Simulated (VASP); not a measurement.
# BN (P4_2/mnm) in VASP: a series of runs, part 2 of 3

VASP 6.6.1.

### Step 3. Single point, PBEsol

This run uses another cell than the first one, of 5.67 Å³/atom.

File INCAR:

```
SYSTEM = BN
PREC = Accurate
ENCUT = 520
EDIFF = 1E-7
ISMEAR = 0
SIGMA = 0.05
LREAL = .FALSE.
LASPH = .TRUE.
NELM = 80
ALGO = Normal
ISIF = 2
LWAVE = .FALSE.
LCHARG = .TRUE.
GGA = PS
LELF = .TRUE.
LVHAR = .TRUE.
NBANDS = 26
```

File KPOINTS:

```
regular mesh
0
G
  6 6 10
  0 0 0
```

File POSCAR:

```
BN
1.0
    4.4312000000      0.0000000000      0.0000000000
    0.0000000000      4.4312000000      0.0000000000
    0.0000000000      0.0000000000      2.3096000000
B N
4 4
Direct
    0.1741337327      0.8258662673      0.5000000000
    0.3258662673      0.3258662673      0.0000000000
    0.6741337327      0.6741337327      0.0000000000
    0.8258662673      0.1741337327      0.5000000000
    0.8123909516      0.8123909516      0.5000000000
    0.3123909516      0.6876090484      0.0000000000
    0.6876090484      0.3123909516      0.0000000000
    0.1876090484      0.1876090484      0.5000000000
```

Potentials or basis: VASP PAW PBE potentials, release 64 (B, N).

Started as:

```console
cat potpaw_PBE.64/B/POTCAR potpaw_PBE.64/N/POTCAR > POTCAR
mpirun -np 1 vasp_std > vasp.out
```

OUTCAR:

```text
SYSTEM = BN
   PREC = Accurate
   ENCUT = 520
   EDIFF = 1E-7
   ISMEAR = 0
   LREAL = .FALSE.
   LASPH = .TRUE.
   NELM = 80
   ISIF = 2
   GGA = PS

 ion  position               nearest neighbor table
   1  0.174  0.826  0.500-   6 1.44   6 1.44   8 1.60   5 1.60
   2  0.326  0.326  0.000-   8 1.44   8 1.44   6 1.60   7 1.60
   3  0.674  0.674  0.000-   5 1.44   5 1.44   7 1.60   6 1.60
   4  0.826  0.174  0.500-   7 1.44   7 1.44   8 1.60   5 1.60
   5  0.812  0.812  0.500-   3 1.44   3 1.44   4 1.60   1 1.60
   6  0.312  0.688  0.000-   1 1.44   1 1.44   3 1.60   2 1.60
   7  0.688  0.312  0.000-   4 1.44   4 1.44   2 1.60   3 1.60
   8  0.188  0.188  0.500-   2 1.44   2 1.44   4 1.60   1 1.60

  LATTYP: Found a simple tetragonal cell.
 ALAT       =     4.4312000000
 C/A-ratio  =     0.5212132154

  Lattice vectors:

 A1 = (   4.4312000000,   0.0000000000,   0.0000000000)
 A2 = (   0.0000000000,   4.4312000000,   0.0000000000)
 A3 = (   0.0000000000,   0.0000000000,   2.3096000000)

Analysis of symmetry for initial positions (statically):
=====================================================================
 Subroutine PRICEL returns:
 Original cell was already a primitive cell.

 Routine SETGRP: Setting up the symmetry group for a
 simple tetragonal supercell.

 Subroutine GETGRP returns: Found 16 space group operations
 (whereof  8 operations were pure point group operations)
 out of a pool of 16 trial point group operations.

The static configuration has the point symmetry D_2h.
 The point group associated with its full space group is D_4h.

Analysis of symmetry for dynamics (positions and initial velocities):
=====================================================================
 Subroutine PRICEL returns:
 Original cell was already a primitive cell.

[... 142 lines left out ...]
  Fermi-wavevector in a.u.,A,eV,Ry     =   1.457466  2.754211 28.901579  2.124206
  Thomas-Fermi vector in A             =   2.574264
   LORBIT       =      0    0 simple, 1 ext, 2 COOP (PROOUT), +10 PAW based schemes
   GGA     = PS    functional components
   LHFCALC =     F    Hartree Fock is set to
   AEXX    =    0.0000 exact exchange contribution
   IVDW    =     0    specifies the selected vdW correction
   LEPSILON=     F    determine dielectric tensor
   LRPA    =     F    only Hartree local field effects (RPA)
 non-spin polarized calculation
 Gauss-broadening in eV      SIGMA  =   0.05
  energy-cutoff  :      520.00
  volume of cell :       45.35
 maximum number of plane-waves:      1240
 NGX is ok and might be reduce to    36

 number of electron      32.0000004 magnetization

 Free energy of the ion-electron system (eV)
  ---------------------------------------------------
  ext. energy  EPLUGINS =         0.00000000
  ---------------------------------------------------
  free energy    TOTEN  =       -70.95544864 eV

  energy without entropy =      -70.95544864  energy(sigma->0) =      -70.95544864

 E-fermi :   8.3079     XC(G=0): -13.0974

 val. band max:        8.0637402277   @ k =   0.0000   0.0000   0.0000
 cond. band min:      12.2506478623   @ k =   0.0000   0.0000   0.3000
 fundamental gap:      4.1869076346
 Fermi energy:         8.3078504434

 k-point     1 :       0.0000    0.0000    0.0000
  band No.  band energies     occupation
      1     -13.1975      2.00000
      2      -9.3025      2.00000
      3      -9.3025      2.00000
      4      -8.6740      2.00000
      5      -3.3344      2.00000
      6      -2.3224      2.00000
[... 685 lines left out ...]
     25      22.0026      0.00000
     26      22.0026      0.00000

 [... further k-points ...]

------------------------ aborting loop because EDIFF is reached ----------------------------------------

  FORCE on cell =-STRESS in cart. coord.  units (eV):
  Direction    XX          YY          ZZ          XY          YZ          ZX
  --------------------------------------------------------------------------------------
  -------------------------------------------------------------------------------------
  Total        1.1438595      1.1438595     33.9114924      0.0000000      0.0000000      0.0000000
  in kB       40.4113886     40.4113886   1198.0584610      0.0000000      0.0000000      0.0000000
  external PRESSURE =     426.2937460 kB  Pullay stress =       0.0000000 kB

 VOLUME and BASIS-vectors are now :
 -----------------------------------------------------------------------------
  energy-cutoff  :      520.00
  volume of cell :       45.35
      direct lattice vectors                 reciprocal lattice vectors
     4.431200000  0.000000000  0.000000000     0.225672504  0.000000000  0.000000000
     0.000000000  4.431200000  0.000000000     0.000000000  0.225672504  0.000000000
     0.000000000  0.000000000  2.309600000     0.000000000  0.000000000  0.432975407

 POSITION                                       TOTAL-FORCE (eV/Angst)
 -----------------------------------------------------------------------------------
      0.77162      3.65958      1.15480        -0.607218      0.607218      0.000000
      1.44398      1.44398      0.00000         0.607218      0.607218     -0.000000
      2.98722      2.98722      0.00000        -0.607218     -0.607218      0.000000
      3.65958      0.77162      1.15480         0.607218     -0.607218      0.000000
      3.59987      3.59987      1.15480         0.885679      0.885679      0.000000
      1.38427      3.04693      0.00000         0.885679     -0.885679      0.000000
      3.04693      1.38427      0.00000        -0.885679      0.885679      0.000000
      0.83133      0.83133      1.15480        -0.885679     -0.885679      0.000000
 -----------------------------------------------------------------------------------
    total drift:                                0.000000      0.000000      0.000000

  FREE ENERGIE OF THE ION-ELECTRON SYSTEM (eV)
  ---------------------------------------------------
  free  energy   TOTEN  =       -70.9554486362 eV

  energy  without entropy=      -70.9554486362  energy(sigma->0) =      -70.95544864
```

stdout:

```text
POSCAR found type information on POSCAR B N
 POSCAR found :  2 types and       8 ions
 scaLAPACK will be used
 -----------------------------------------------------------------------------
|                                                                             |
|                                                                             |
|     You enforced a specific xc type in the INCAR file but a different       |
|     I HOPE YOU KNOW WHAT YOU ARE DOING!                                     |
|                                                                             |
 -----------------------------------------------------------------------------

 LDA part: xc-table for (Slater+PW92), standard interpolation
 POSCAR, INCAR and KPOINTS ok, starting setup
 FFT: planning ... GRIDC
 FFT: planning ... GRID_SOFT
 FFT: planning ... GRID
 WAVECAR not read
 entering main loop
```

It took 89 s on 1 thread of Intel Xeon Platinum 8375C at 2.90GHz (Ice Lake), shared host; peak memory 0.18 GiB.

Results:

```yaml
Free_energy: -70.9554 eV
Pressure: 42.6 GPa
Largest_force: 1.253 eV/Å
Band_gap_on_the_k_mesh: 4.19 eV (least direct gap 5.75 eV)
```

Forces in eV/Å, atoms in the order of the input:
```
B   -0.607  0.607  0.000
B    0.607  0.607  0.000
B   -0.607 -0.607  0.000
B    0.607 -0.607  0.000
N    0.886  0.886  0.000
N    0.886 -0.886  0.000
N   -0.886  0.886  0.000
N   -0.886 -0.886  0.000
```

Stress tensor (GPa, compression positive):
```
  4.04   0.00   0.00
  0.00   4.04   0.00
  0.00   0.00 119.81
```

Caveat: the stress differs along the axes, from 4 to 120 GPa; the PAW data sets were made with another functional, which shifts forces and pressure a little.

[end of part 2 of 3]
